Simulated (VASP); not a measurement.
# H5CF in VASP: single point with PBE+D3(BJ)

Aim: the single point of H5CF with PBE+D3(BJ).

Program: VASP 6.6.1. These are calculated values, not measurements. Logs are shortened: lines on timing, memory, paths and dates and some standing lists are left out, and cuts for length are marked.

## (1) The cell of the first run

The cell holds a disordered packing, 28 atoms: a = 7.960 Å, b = 7.960 Å, c = 7.960 Å, α = 90.00°, β = 90.00°, γ = 90.00°.

## (2) Single point, PBE+D3(BJ)

The input, INCAR:

```
SYSTEM = H5CF
ALGO = Normal ; EDIFF = 1E-6
ENCUT = 1010 ; GGA = PE
GGA_COMPAT = .False. ; ISIF = 2
ISMEAR = -1 ; IVDW = 12
LASPH = .True. ; LCHARG = .False.
LREAL = Auto ; LWAVE = .False.
NBANDS = 52 ; NELM = 120
PREC = Accurate ; SIGMA = 0.05
```

The input, KPOINTS:

```
k-points
0
Gamma
  1 1 1
  0 0 0
```

The input, POSCAR:

```
H5CF
1.0
    7.9602190000      0.0000000000      0.0000000000
    0.0000000000      7.9602190000      0.0000000000
    0.0000000000      0.0000000000      7.9602190000
F H C
4 20 4
Direct
    1.0279250873      0.0971531763      0.0797921543
    0.6197241150      0.5848160122      0.6814963276
    0.8528060170      0.7941752548      0.5935080548
    0.1562695912      0.7187815664      0.6740242837
    0.9210221038      0.1020944204      0.0293000892
    0.7016008764      0.6648240331      0.6459190973
    0.9650232575      0.7595145439      0.6246077211
    0.1889925998      0.6191927381      0.7325547929
    0.2623581804      0.4863174869      0.9898908155
    0.2873748270      0.2819737752      0.8997891275
    0.3551630161      0.4617508181      0.7852977767
    0.1313824730      0.4161513461      0.8194452883
    0.6353003738      0.2405365823      0.3708399482
    0.5466345369      0.0433599692      0.4324759318
    0.4359756552      0.1754311575      0.2883064417
    0.4549102096      0.2359750521      0.5037905967
    0.7980525261      0.0813122840      0.8245980189
    0.5768126517      0.0847127404      0.8441818355
    0.6891502350      0.2777675690      0.8121236136
    0.6975771923      0.1716757409      1.0102278096
    0.6127624817      0.6600304046      0.2391522537
    0.5419505342      0.8411518582      0.1266108791
    0.6815005133      0.6951851547      0.0277158835
    0.7559770463      0.8271242197      0.1953313398
    0.2592962914      0.4140566425      0.8728418709
    0.5181830805      0.1736685172      0.3986833520
    0.6916672678      0.1545566235      0.8733329588
    0.6483292597      0.7558704126      0.1469520370
```

Potentials or basis: VASP PAW PBE potentials, release 64 (F_h, H_h, C_h).

Launch:

```
cat potpaw_PBE.64/F_h/POTCAR potpaw_PBE.64/H_h/POTCAR potpaw_PBE.64/C_h/POTCAR > POTCAR
mpirun -np 1 vasp_gam > vasp.out
```

OUTCAR:

```text
SYSTEM = H5CF
   EDIFF = 1E-6
   ENCUT = 1010
   GGA = PE
   ISIF = 2
   ISMEAR = -1
   IVDW = 12
   LASPH = .True.
   LREAL = Auto
   NELM = 120
   PREC = Accurate
 IVDW          = 12

 ion  position               nearest neighbor table
   1  0.028  0.097  0.080-   5 0.94
   2  0.620  0.585  0.681-   6 0.95
   3  0.853  0.794  0.594-   7 0.97
   4  0.156  0.719  0.674-   8 0.96
   5  0.921  0.102  0.029-   1 0.94
   6  0.702  0.665  0.646-   2 0.95
[... 16 lines left out ...]
  23  0.682  0.695  0.028-  28 1.10
  24  0.756  0.827  0.195-  28 1.10
  25  0.259  0.414  0.873-   9 1.10  10 1.10  11 1.10  12 1.10
  26  0.518  0.174  0.399-  14 1.10  16 1.10  15 1.10  13 1.10
  27  0.692  0.155  0.873-  18 1.09  19 1.10  17 1.10  20 1.10
  28  0.648  0.756  0.147-  21 1.10  23 1.10  22 1.10  24 1.10

  LATTYP: Found a simple cubic cell.
 ALAT       =     7.9602190000

  Lattice vectors:

 A1 = (   7.9602190000,   0.0000000000,   0.0000000000)
 A2 = (   0.0000000000,   7.9602190000,   0.0000000000)
 A3 = (   0.0000000000,   0.0000000000,   7.9602190000)

Analysis of symmetry for initial positions (statically):
=====================================================================
 Subroutine PRICEL returns:
 Original cell was already a primitive cell.

 Routine SETGRP: Setting up the symmetry group for a
 simple cubic supercell.

 Subroutine GETGRP returns: Found  1 space group operations
 (whereof  1 operations were pure point group operations)
 out of a pool of 48 trial point group operations.

The static configuration has the point symmetry C_1 .

Analysis of symmetry for dynamics (positions and initial velocities):
=====================================================================
 Subroutine PRICEL returns:
 Original cell was already a primitive cell.

 Routine SETGRP: Setting up the symmetry group for a
 simple cubic supercell.

 Subroutine GETGRP returns: Found  1 space group operations
 (whereof  1 operations were pure point group operations)
 out of a pool of 48 trial point group operations.

The dynamic configuration has the point symmetry C_1 .

 Subroutine INISYM returns: Found  1 space group operations
 (whereof  1 operations are pure point group operations),
 and found     1 'primitive' translations

----------------------------------------------------------------------------------------

                                     Primitive cell

  volume of cell :     504.4000

  direct lattice vectors                    reciprocal lattice vectors
     7.960219000  0.000000000  0.000000000     0.125624684  0.000000000  0.000000000
     0.000000000  7.960219000  0.000000000     0.000000000  0.125624684  0.000000000
     0.000000000  0.000000000  7.960219000     0.000000000  0.000000000  0.125624684

  length of vectors
     7.960219000  7.960219000  7.960219000     0.125624684  0.125624684  0.125624684

  position of ions in fractional coordinates (direct lattice)
     0.027925087  0.097153176  0.079792154
     0.619724115  0.584816012  0.681496328
     0.852806017  0.794175255  0.593508055
     0.156269591  0.718781566  0.674024284
     0.921022104  0.102094420  0.029300089
     0.701600876  0.664824033  0.645919097
[... 20 lines left out ...]
     0.691667268  0.154556623  0.873332959
     0.648329260  0.755870413  0.146952037

  ion indices of the primitive-cell ions
   primitive index   ion index
                 1           1
                 2           2
                 3           3
                 4           4
                 5           5
                 6           6
[... 20 lines left out ...]
                27          27
                28          28

----------------------------------------------------------------------------------------

 KPOINTS: k-points

Automatic generation of k-mesh.
 Grid dimensions read from file:
 generate k-points for:    1    1    1

 Generating k-lattice:

  Cartesian coordinates                     Fractional coordinates (reciprocal lattice)
     0.125624684  0.000000000  0.000000000     1.000000000  0.000000000  0.000000000
     0.000000000  0.125624684  0.000000000     0.000000000  1.000000000  0.000000000
     0.000000000  0.000000000  0.125624684     0.000000000  0.000000000  1.000000000

  Length of vectors
     0.125624684  0.125624684  0.125624684

  Shift w.r.t. Gamma in fractional coordinates (k-lattice)
     0.000000000  0.000000000  0.000000000

 Subroutine IBZKPT returns following result:
 ===========================================

 Found      1 irreducible k-points:

 Following reciprocal coordinates:
            Coordinates               Weight
  0.000000  0.000000  0.000000      1.000000
   k-points           NKPTS =      1   k-points in BZ     NKDIM =      1   number of bands    NBANDS=     52
   number of dos      NEDOS =    301   number of ions     NIONS =     28
   total plane-waves  NPLWV = 592704
   dimension x,y,z NGX =    84 NGY =   84 NGZ =   84
   dimension x,y,z NGXF=   168 NGYF=  168 NGZF=  168
   ions per type =               4  20   4
   NGX,Y,Z   is equivalent  to a cutoff of  17.54, 17.54, 17.54 a.u.
   NGXF,Y,Z  is equivalent  to a cutoff of  35.09, 35.09, 35.09 a.u.
 SYSTEM =  H5CF
   PREC   = accura    normal or accurate (medium, high low for compatibility)
   ISTART =      0    job   : 0-new  1-cont  2-samecut
   ICHARG =      2    charge: 1-file 2-atom 10-const
   ISPIN  =      1    spin polarized calculation?
   LNONCOLLINEAR =      F non collinear calculations
   LSORBIT =      F    spin-orbit coupling
   LASPH  =      T    aspherical Exc in radial PAW
   ENCUT  = 1010.0 eV  74.23 Ry    8.62 a.u.  20.63 20.63 20.63*2*pi/ulx,y,z
   NELM   =    120;   NELMIN=  2; NELMDL= -5     # of ELM steps
   EDIFF  = 0.1E-05   stopping-criterion for ELM
   LREAL  =      T    real-space projection
   EDIFFG = 0.1E-04   stopping-criterion for IOM
   NSW    =      0    number of steps for IOM
[... 5 lines left out ...]
   TEBEG  =    0.0;   TEEND  =   0.0 temperature during run
   PSTRESS=    0.0 pullay stress
   NELECT =      64.0000    total number of electrons
   NUPDOWN=      -1.0000    fix difference up-down
   EMIN   =  10.00;   EMAX   =-10.00  energy-range for DOS
   EFERMI =   0.00;   METHOD = LEGACY
   ISMEAR =    -1;   SIGMA  =   0.05  broadening in eV -4-tet -1-fermi 0-gaus
   EFERMI_NEDOS =   21; number of points for ismear=-14 and -15
   IALGO  =     38    algorithm
   IMIX   =      4    mixing-type and parameters
     AMIX     =   0.40;   BMIX     =  1.00
     AMIX_MAG =   1.60;   BMIX_MAG =  1.00
  volume/ion in A,a.u.               =      18.01       121.57
  Fermi-wavevector in a.u.,A,eV,Ry     =   0.822640  1.554564  9.207559  0.676737
  Thomas-Fermi vector in A             =   1.934010
   LORBIT       =      0    0 simple, 1 ext, 2 COOP (PROOUT), +10 PAW based schemes
   GGA     = PE    functional components
   LHFCALC =     F    Hartree Fock is set to
   AEXX    =    0.0000 exact exchange contribution
   IVDW    =    12    specifies the selected vdW correction
   LEPSILON=     F    determine dielectric tensor
   LRPA    =     F    only Hartree local field effects (RPA)
 non-spin polarized calculation
  energy-cutoff  :     1010.00
  volume of cell :      504.40
 maximum number of plane-waves:     18393
 NGX is ok and might be reduce to    84
   NGX = 41   NGY = 41   NGZ = 41

 number of electron      64.0000001 magnetization

 Free energy of the ion-electron system (eV)
  ---------------------------------------------------
  ext. energy  EPLUGINS =         0.00000000
  ---------------------------------------------------
  free energy    TOTEN  =      -129.09427622 eV

  energy without entropy =     -129.09427622  energy(sigma->0) =     -129.09427622

 E-fermi :  -5.9406     XC(G=0):  -4.7243

 val. band max:       -7.1813842925   @ k =   0.0000   0.0000   0.0000
 cond. band min:      -0.1324454319   @ k =   0.0000   0.0000   0.0000
 fundamental gap:      7.0489388606
 Fermi energy:        -5.9406041873

 k-point     1 :       0.0000    0.0000    0.0000
  band No.  band energies     occupation
      1     -29.2708      2.00000
      2     -28.5157      2.00000
      3     -27.9015      2.00000
      4     -27.4521      2.00000
      5     -16.0919      2.00000
      6     -15.7794      2.00000
[... 36 lines left out ...]
     43       3.7638      0.00000
     44       3.8764      0.00000
 [bands above 44 left out]

------------------------ aborting loop because EDIFF is reached ----------------------------------------

 Edisp (eV)   -0.51127

 E8    (eV) :    -0.1045

  FORCE on cell =-STRESS in cart. coord.  units (eV):
  Direction    XX          YY          ZZ          XY          YZ          ZX
  --------------------------------------------------------------------------------------
  -------------------------------------------------------------------------------------
  Total      -1.36028    -1.07207    -0.84969     0.11953     0.15211    -0.21984
  in kB      -4.32079    -3.40533    -2.69897     0.37968     0.48317    -0.69829
  external pressure =       -3.48 kB  Pullay stress =        0.00 kB

 VOLUME and BASIS-vectors are now :
 -----------------------------------------------------------------------------
  energy-cutoff  :     1010.00
  volume of cell :      504.40
      direct lattice vectors                 reciprocal lattice vectors
     7.960219000  0.000000000  0.000000000     0.125624684  0.000000000  0.000000000
     0.000000000  7.960219000  0.000000000     0.000000000  0.125624684  0.000000000
     0.000000000  0.000000000  7.960219000     0.000000000  0.000000000  0.125624684

 POSITION                                       TOTAL-FORCE (eV/Angst)
 -----------------------------------------------------------------------------------
      0.22229      0.77336      0.63516        -0.085971     -0.004978     -0.039779
      4.93314      4.65526      5.42486         0.013573      0.013444     -0.004162
      6.78852      6.32181      4.72445         0.284810     -0.099805      0.097624
      1.24394      5.72166      5.36538         0.012553     -0.131943      0.083164
      7.33154      0.81269      0.23324         0.106334      0.010188      0.026713
      5.58490      5.29214      5.14166        -0.007425     -0.048173      0.019653
[... 20 lines left out ...]
      5.50582      1.23030      6.95192        -0.001501     -0.008794     -0.022292
      5.16084      6.01689      1.16977        -0.005138      0.032834     -0.041351
 -----------------------------------------------------------------------------------
    total drift:                                0.007620      0.007420     -0.010627

  FREE ENERGIE OF THE ION-ELECTRON SYSTEM (eV)
  ---------------------------------------------------
  free  energy   TOTEN  =      -129.6055438726 eV

  energy  without entropy=     -129.6055438726  energy(sigma->0) =     -129.60554387
```

Wall time 5.4 min (1 thread of AMD EPYC 7R43 (Zen 3), shared host); peak memory 0.99 GiB.

Results:

```
Free energy                : -129.6055 eV
Pressure                   : -0.3 GPa
Largest force              : 0.317 eV/Å
Dispersion energy per atom : -0.018 eV
```

Forces on the atoms (eV/Å):
```
F   -0.086 -0.005 -0.040
F    0.014  0.013 -0.004
F    0.285 -0.100  0.098
F    0.013 -0.132  0.083
H    0.106  0.010  0.027
H   -0.007 -0.048  0.020
H   -0.239  0.095 -0.071
H   -0.039  0.136 -0.107
H   -0.001 -0.025  0.001
H    0.006  0.044 -0.012
H   -0.010 -0.031  0.014
H    0.055 -0.011  0.024
H   -0.005 -0.002 -0.002
H    0.002 -0.001  0.002
H   -0.005  0.001 -0.002
H    0.002  0.002 -0.005
H   -0.004  0.009 -0.004
H   -0.008  0.003  0.004
H    0.005 -0.010  0.013
H   -0.009  0.007  0.004
H   -0.002 -0.006  0.005
H    0.047 -0.030  0.015
H   -0.014  0.022  0.040
H   -0.034 -0.028 -0.020
C   -0.061  0.055 -0.023
C   -0.004  0.005  0.004
C   -0.002 -0.009 -0.022
C   -0.005  0.033 -0.041
```

Caveat: the k points lie up to 0.79 Å⁻¹ apart.
